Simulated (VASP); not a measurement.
# AgPtC2N2 in VASP: further runs

The runs below take AgPtC2N2 through single point, with PBE.

All numbers are computed with VASP 6.6.1; they aren't measurements. Logs are shortened: lines on timing, memory, paths and dates and some standing lists are left out, and cuts for length are marked.

**1. The cell of the first run**

The typed cell holds 6 atoms: a = 3.082 Å, b = 5.530 Å, c = 6.024 Å, α = 117.32°, β = 104.67°, γ = 90.29°.

**2. Single point, PBE**

The input, INCAR:

```
SYSTEM = AgPtC2N2
PREC = Accurate
ENCUT = 600
EDIFF = 1E-6
ISMEAR = 0
SIGMA = 0.1
LREAL = .False.
LASPH = .True.
NELM = 120
ALGO = Normal
ISIF = 2
LWAVE = .False.
LCHARG = .False.
GGA = PE
NBANDS = 28
GGA_COMPAT = .False.
```

The input, KPOINTS:

```
regular mesh
0
Gamma
  6 4 4
  0 0 0
```

The input, POSCAR:

```
AgPtC2N2
1.0
    3.0798470215      0.1131289032      0.0151679031
   -0.2303822189      5.5243740298     -0.0644530980
   -1.4503402304     -2.7679201414      5.1502326446
Ag Pt C N
1 1 2 2
Direct
    0.0000000000      0.0000000000      0.0000000000
    0.5000000000      0.5000000000      0.0000000000
    0.8027866369      0.8024667389      0.6048781374
    0.1972133631      0.1975332611      0.3951218626
    0.6892430426      0.6890219894      0.3780881958
    0.3107569574      0.3109780106      0.6219118042
```

Potentials or basis: VASP PAW PBE potentials, release 64 (Ag, Pt, C, N).

On the command line:

```console
$ cat potpaw_PBE.64/Ag/POTCAR potpaw_PBE.64/Pt/POTCAR potpaw_PBE.64/C/POTCAR potpaw_PBE.64/N/POTCAR > POTCAR
$ mpirun -np 1 vasp_std > vasp.out
```

OUTCAR:

```text
SYSTEM = AgPtC2N2
   PREC = Accurate
   ENCUT = 600
   EDIFF = 1E-6
   ISMEAR = 0
   LREAL = .False.
   LASPH = .True.
   NELM = 120
   ISIF = 2
   GGA = PE

 ion  position               nearest neighbor table
   1  0.000  0.000  0.000-   3 2.03   4 2.03   2 3.16   2 3.16   2 3.17   2 3.17
   2  0.500  0.500  0.000-   5 1.94   6 1.94   1 3.16   1 3.16   1 3.17   1 3.17
   3  0.803  0.802  0.605-   5 1.16   1 2.03
   4  0.197  0.198  0.395-   6 1.16   1 2.03
   5  0.689  0.689  0.378-   3 1.16   2 1.94
   6  0.311  0.311  0.622-   4 1.16   2 1.94

  LATTYP: Found a triclinic cell.
 ALAT       =     6.0239538168
 B/A-ratio  =     0.9179272550
 C/A-ratio  =     0.5116176957
 COS(alpha) =     0.0050201806
 COS(beta)  =     0.2578637172
 COS(gamma) =     0.4589374280

  Lattice vectors:

 A1 = (  -1.6807224493,   2.7564538884,   5.0857795466)
 A2 = (  -0.2303822189,   5.5243740298,  -0.0644530980)
 A3 = (  -3.0798470215,  -0.1131289032,  -0.0151679031)

Analysis of symmetry for initial positions (statically):
=====================================================================
 Subroutine PRICEL returns:
 Original cell was already a primitive cell.

 Routine SETGRP: Setting up the symmetry group for a
 triclinic supercell.

 Subroutine GETGRP returns: Found  2 space group operations
 (whereof  2 operations were pure point group operations)
 out of a pool of  2 trial point group operations.

The static configuration has the point symmetry S_2 .

Analysis of symmetry for dynamics (positions and initial velocities):
=====================================================================
 Subroutine PRICEL returns:
 Original cell was already a primitive cell.

 Routine SETGRP: Setting up the symmetry group for a
 triclinic supercell.

 Subroutine GETGRP returns: Found  2 space group operations
 (whereof  2 operations were pure point group operations)
 out of a pool of  2 trial point group operations.

The dynamic configuration has the point symmetry S_2 .

 Subroutine INISYM returns: Found  2 space group operations
 (whereof  2 operations are pure point group operations),
 and found     1 'primitive' translations

----------------------------------------------------------------------------------------

                                     Primitive cell

  volume of cell :      87.3538

  direct lattice vectors                    reciprocal lattice vectors
     3.079847022  0.113128903  0.015167903     0.323665545  0.014653068  0.099021485
    -0.230382219  5.524374030 -0.064453098    -0.007150505  0.181834448  0.095710738
    -1.450340230 -2.767920141  5.150232645    -0.001042710  0.002232431  0.195072140

  length of vectors
     3.081961371  5.529551391  6.024098687     0.338791016  0.205609926  0.195087701

  position of ions in fractional coordinates (direct lattice)
     0.000000000  0.000000000  0.000000000
     0.500000000  0.500000000  1.000000000
     0.802786637  0.802466739  0.604878137
     0.197213363  0.197533261  0.395121863
     0.689243043  0.689021989  0.378088196
     0.310756957  0.310978011  0.621911804

  ion indices of the primitive-cell ions
   primitive index   ion index
                 1           1
                 2           2
                 3           3
                 4           4
                 5           5
                 6           6

----------------------------------------------------------------------------------------

 KPOINTS: regular mesh

Automatic generation of k-mesh.
 Grid dimensions read from file:
 generate k-points for:    6    4    4

 Generating k-lattice:

  Cartesian coordinates                     Fractional coordinates (reciprocal lattice)
     0.053944258  0.002442178  0.016503581     0.166666667 -0.000000000 -0.000000000
    -0.001787626  0.045458612  0.023927684     0.000000000  0.250000000  0.000000000
    -0.000260678  0.000558108  0.048768035     0.000000000 -0.000000000  0.250000000

  Length of vectors
     0.056465169  0.051402482  0.048771925

  Shift w.r.t. Gamma in fractional coordinates (k-lattice)
     0.000000000  0.000000000  0.000000000

 Subroutine IBZKPT returns following result:
 ===========================================

 Found     52 irreducible k-points:

 Following reciprocal coordinates:
            Coordinates               Weight
  0.000000  0.000000  0.000000      1.000000
  0.166667 -0.000000  0.000000      2.000000
  0.333333 -0.000000  0.000000      2.000000
  0.500000 -0.000000  0.000000      1.000000
 -0.000000  0.250000  0.000000      2.000000
  0.166667  0.250000  0.000000      2.000000
[... 16 lines left out ...]
  0.333333  0.250000  0.250000      2.000000
  0.500000  0.250000  0.250000      2.000000
 [... further k-points ...]
   k-points           NKPTS =     52   k-points in BZ     NKDIM =     52   number of bands    NBANDS=     28
   number of dos      NEDOS =    301   number of ions     NIONS =      6
   total plane-waves  NPLWV =  64512
   dimension x,y,z NGX =    28 NGY =   48 NGZ =   48
   dimension x,y,z NGXF=    56 NGYF=   96 NGZF=   96
   ions per type =               1   1   2   2
   NGX,Y,Z   is equivalent  to a cutoff of  15.10, 14.43, 13.25 a.u.
   NGXF,Y,Z  is equivalent  to a cutoff of  30.21, 28.86, 26.49 a.u.
 SYSTEM =  AgPtC2N2
   PREC   = accura    normal or accurate (medium, high low for compatibility)
   ISTART =      0    job   : 0-new  1-cont  2-samecut
   ICHARG =      2    charge: 1-file 2-atom 10-const
   ISPIN  =      1    spin polarized calculation?
   LNONCOLLINEAR =      F non collinear calculations
   LSORBIT =      F    spin-orbit coupling
   LASPH  =      T    aspherical Exc in radial PAW
   ENCUT  =  600.0 eV  44.10 Ry    6.64 a.u.   6.16 11.04 12.03*2*pi/ulx,y,z
   NELM   =    120;   NELMIN=  2; NELMDL= -5     # of ELM steps
   EDIFF  = 0.1E-05   stopping-criterion for ELM
   LREAL  =      F    real-space projection
   EDIFFG = 0.1E-04   stopping-criterion for IOM
   NSW    =      0    number of steps for IOM
   IBRION =     -1    ionic relax: 0-MD 1-quasi-New 2-CG
   NFREE  =      0    steps in history (QN), initial steepest desc. (CG)
   ISIF   =      2    stress and relaxation
   ISYM   =      2    0-nonsym 1-usesym 2-fastsym
   POTIM  = 0.5000    time-step for ionic-motion
   TEBEG  =    0.0;   TEEND  =   0.0 temperature during run
   PSTRESS=    0.0 pullay stress
   NELECT =      39.0000    total number of electrons
   NUPDOWN=      -1.0000    fix difference up-down
   EMIN   =  10.00;   EMAX   =-10.00  energy-range for DOS
   EFERMI =   0.00;   METHOD = LEGACY
   ISMEAR =     0;   SIGMA  =   0.10  broadening in eV -4-tet -1-fermi 0-gaus
   EFERMI_NEDOS =   21; number of points for ismear=-14 and -15
   IALGO  =     38    algorithm
   IMIX   =      4    mixing-type and parameters
     AMIX     =   0.40;   BMIX     =  1.00
     AMIX_MAG =   1.60;   BMIX_MAG =  1.00
  volume/ion in A,a.u.               =      14.56        98.25
  Fermi-wavevector in a.u.,A,eV,Ry     =   1.251226  2.364474 21.300828  1.565567
  Thomas-Fermi vector in A             =   2.385183
   LORBIT       =      0    0 simple, 1 ext, 2 COOP (PROOUT), +10 PAW based schemes
   GGA     = PE    functional components
   LHFCALC =     F    Hartree Fock is set to
   AEXX    =    0.0000 exact exchange contribution
   IVDW    =     0    specifies the selected vdW correction
   LEPSILON=     F    determine dielectric tensor
   LRPA    =     F    only Hartree local field effects (RPA)
 non-spin polarized calculation
 Gauss-broadening in eV      SIGMA  =   0.10
  energy-cutoff  :      600.00
  volume of cell :       87.35
 maximum number of plane-waves:      2940
 NGX is ok and might be reduce to    28

 number of electron      39.0000002 magnetization

 Free energy of the ion-electron system (eV)
  ---------------------------------------------------
  ext. energy  EPLUGINS =         0.00000000
  ---------------------------------------------------
  free energy    TOTEN  =       -40.72332156 eV

  energy without entropy =      -40.71827789  energy(sigma->0) =      -40.72079972

 E-fermi :   3.1448     XC(G=0): -10.2264

 val. band max:        3.0393006149   @ k =   0.5000   0.5000   0.5000
 cond. band min:       3.1551707760   @ k =   0.0000   0.0000   0.0000
 fundamental gap:      0.1158701611
 Fermi energy:         3.1448048157

 k-point     1 :       0.0000    0.0000    0.0000
  band No.  band energies     occupation
      1     -14.8876      2.00000
      2     -14.3289      2.00000
      3      -6.1572      2.00000
      4      -4.3104      2.00000
      5      -4.2048      2.00000
      6      -2.7581      2.00000
[... 20 lines left out ...]
     27      10.7220      0.00000
     28      12.3080      0.00000

 k-point     2 :       0.1667   -0.0000    0.0000
  band No.  band energies     occupation
      1     -14.7900      2.00000
      2     -14.2977      2.00000
      3      -6.0928      2.00000
      4      -4.5848      2.00000
      5      -3.6532      2.00000
      6      -2.5474      2.00000
[... 20 lines left out ...]
     27      10.9446      0.00000
     28      13.1173      0.00000

 k-point     3 :       0.3333   -0.0000    0.0000
  band No.  band energies     occupation
      1     -14.5646      2.00000
      2     -14.2561      2.00000
      3      -5.9744      2.00000
      4      -4.6096      2.00000
      5      -2.9934      2.00000
      6      -2.0474      2.00000
[... 20 lines left out ...]
     27      11.3405      0.00000
     28      12.1375      0.00000

 k-point     4 :       0.5000   -0.0000    0.0000
  band No.  band energies     occupation
      1     -14.4064      2.00000
      2     -14.2757      2.00000
      3      -5.9189      2.00000
      4      -4.5621      2.00000
      5      -2.6090      2.00000
      6      -2.2801      2.00000
[... 578 lines left out ...]
     27      12.5578      0.00000
     28      12.7692      0.00000

 k-point    23 :       0.3333    0.2500    0.2500
  band No.  band energies     occupation
      1     -14.4280      2.00000
      2     -14.3929      2.00000
      3      -6.2084      2.00000
      4      -3.9481      2.00000
      5      -3.3492      2.00000
      6      -2.3779      2.00000
[... 20 lines left out ...]
     27      11.7748      0.00000
     28      13.4903      0.00000

 k-point    24 :       0.5000    0.2500    0.2500
  band No.  band energies     occupation
      1     -14.4115      2.00000
      2     -14.2687      2.00000
      3      -5.9892      2.00000
      4      -4.2909      2.00000
      5      -2.9230      2.00000
      6      -2.5951      2.00000
[... 20 lines left out ...]
     27      11.6191      0.00000
     28      12.5851      0.00000

 [... further k-points ...]

------------------------ aborting loop because EDIFF is reached ----------------------------------------

  FORCE on cell =-STRESS in cart. coord.  units (eV):
  Direction    XX          YY          ZZ          XY          YZ          ZX
  --------------------------------------------------------------------------------------
  -------------------------------------------------------------------------------------
  Total       -0.1812526     -0.0487131      0.8120339      0.0211927      0.0158841     -0.0080809
  in kB       -3.3243982     -0.8934586     14.8937148      0.3887007      0.2913337     -0.1482136
  external PRESSURE =       3.5586194 kB  Pullay stress =       0.0000000 kB

 VOLUME and BASIS-vectors are now :
 -----------------------------------------------------------------------------
  energy-cutoff  :      600.00
  volume of cell :       87.35
      direct lattice vectors                 reciprocal lattice vectors
     3.079847022  0.113128903  0.015167903     0.323665545  0.014653068  0.099021485
    -0.230382219  5.524374030 -0.064453098    -0.007150505  0.181834448  0.095710738
    -1.450340230 -2.767920141  5.150232645    -0.001042710  0.002232431  0.195072140

 POSITION                                       TOTAL-FORCE (eV/Angst)
 -----------------------------------------------------------------------------------
      0.00000      0.00000      0.00000         0.000000      0.000000      0.000000
      1.42473      2.81875     -0.02464         0.000000      0.000000      0.000000
      1.41031      2.84969      3.07572         0.000396      0.002714      0.361540
     -0.01118      0.01989      2.02523        -0.000396     -0.002714     -0.361540
      1.41567      2.83787      1.91329        -0.003657     -0.002593     -0.369626
     -0.01654      0.03171      3.18766         0.003657      0.002593      0.369626
 -----------------------------------------------------------------------------------
    total drift:                               -0.000000     -0.000000      0.000000

  FREE ENERGIE OF THE ION-ELECTRON SYSTEM (eV)
  ---------------------------------------------------
  free  energy   TOTEN  =       -40.7233215602 eV

  energy  without entropy=      -40.7182778876  energy(sigma->0) =      -40.72079972
```

Run time: 4.1 min. Hardware: 1 thread of Oxide Virtual Turin-like, shared host; peak memory 0.32 GiB.

Results:

```yaml
Free_energy: -40.7233 eV
Pressure: 0.4 GPa
Largest_force: 0.370 eV/Å
Band_gap_on_the_k_mesh: zero (an odd number of electrons rules out a gap without spin polarisation)
```

Forces in eV/Å, atoms in the order of the input:
```
Ag   0.000  0.000  0.000
Pt   0.000  0.000  0.000
C    0.000  0.003  0.362
C    0.000 -0.003 -0.362
N   -0.004 -0.003 -0.370
N    0.004  0.003  0.370
```

Stress tensor (GPa, compression positive):
```
-0.33  0.04 -0.01
 0.04 -0.09  0.03
-0.01  0.03  1.49
```

Caveat: spin-orbit coupling is left out, which moves the levels of the heavy elements; an odd number of electrons without spin polarisation forces a metal; a magnetic or distorted state may lie lower.

**3. Single point, PBE**

The input, INCAR:

```
SYSTEM = AgPtC2N2
ALGO = Normal
EDIFF = 1E-6
ENCUT = 600
GGA = PE
GGA_COMPAT = .FALSE.
ISIF = 2
ISMEAR = 0
LASPH = .TRUE.
LCHARG = .FALSE.
LREAL = .FALSE.
LWAVE = .FALSE.
NBANDS = 51
NELM = 120
PREC = Accurate
SIGMA = 0.2
```

The input, KPOINTS:

```
k-points
0
G
  4 4 4
  0 0 0
```

The input, POSCAR:

```
AgPtC2N2
1.0
   -1.5291882146      2.7945957986     -5.1304545625
   -1.5291882146      2.7945957986      5.1304545625
    6.1167528583      0.0000000000      0.0000000000
Ag Pt C N
2 2 4 4
Direct
    1.0000000000      0.0000000000      1.0000000000
    0.0000000000      0.0000000000      0.5000000000
    0.5000000000      0.5000000000      0.0000000000
    0.5000000000      0.5000000000      0.5000000000
    0.1978287479      0.8021712521      1.0000000000
    0.1978287479      0.8021712521      0.5000000000
    0.8021712521      0.1978287479      1.0000000000
    0.8021712521      0.1978287479      0.5000000000
    0.3111551397      0.6888448603      0.0000000000
    0.3111551397      0.6888448603      0.5000000000
    0.6888448603      0.3111551397      1.0000000000
    0.6888448603      0.3111551397      0.5000000000
```

Potentials or basis: VASP PAW PBE potentials, release 64 (Ag, Pt, C, N).

On the command line:

```console
$ cat potpaw_PBE.64/Ag/POTCAR potpaw_PBE.64/Pt/POTCAR potpaw_PBE.64/C/POTCAR potpaw_PBE.64/N/POTCAR > POTCAR
$ mpirun -np 1 vasp_std > vasp.out
```

Run time: 7.4 min. Hardware: 1 thread of Oxide Virtual Turin-like, shared host; peak memory 0.45 GiB.

The run converged. Its results:

| Property | Result |
| --- | --- |
| Free energy | -81.4197 eV |
| Pressure | 0.4 GPa |
| Largest force | 0.386 eV/Å |
| Band gap on the k mesh | zero (bands 39 and 40 overlap by 0.87 eV) |

Forces on the atoms (eV/Å):
```
Ag   0.000  0.000  0.000
Ag   0.000  0.000  0.000
Pt   0.000  0.000  0.000
Pt   0.000  0.000  0.000
C    0.000  0.000  0.386
C    0.000  0.000  0.386
C    0.000  0.000 -0.386
C    0.000  0.000 -0.386
N    0.000  0.000 -0.362
N    0.000  0.000 -0.362
N    0.000  0.000  0.362
N    0.000  0.000  0.362
```

Stress tensor (GPa, compression positive):
```
 0.02  0.04  0.00
 0.04 -0.08  0.00
 0.00  0.00  1.36
```

Levels at points of the mesh, in eV from the Fermi level:
```tsv
k point	band 35	band 36	band 37	band 38	band 39	band 40	band 41	band 42	band 43	band 44
(0.00, 0.00, 0.00)	-0.74	-0.70	-0.48	-0.15	-0.06	0.72	0.76	1.45	3.38	4.69
(0.50, 0.00, 0.00)	-1.13	-1.03	-0.88	-0.73	-0.54	1.17	2.95	3.33	3.80	4.74
(0.50, 0.50, 0.00)	-0.70	-0.65	-0.36	-0.15	0.44	0.76	1.45	3.14	3.38	4.66
(0.00, 0.00, 0.50)	-1.16	-1.16	-0.99	-0.99	-0.43	-0.43	2.43	2.43	4.10	4.10
(0.50, 0.00, 0.50)	-1.17	-1.17	-1.03	-1.03	-0.13	-0.13	3.36	3.36	4.58	4.58
(0.50, 0.50, 0.50)	-1.07	-1.07	-0.72	-0.72	0.03	0.03	3.72	3.72	4.90	4.90
```

Caveat: spin-orbit coupling is left out, which moves the levels of the heavy elements.

The gap in the log of VASP goes by the Fermi energy; the results here count the filled bands.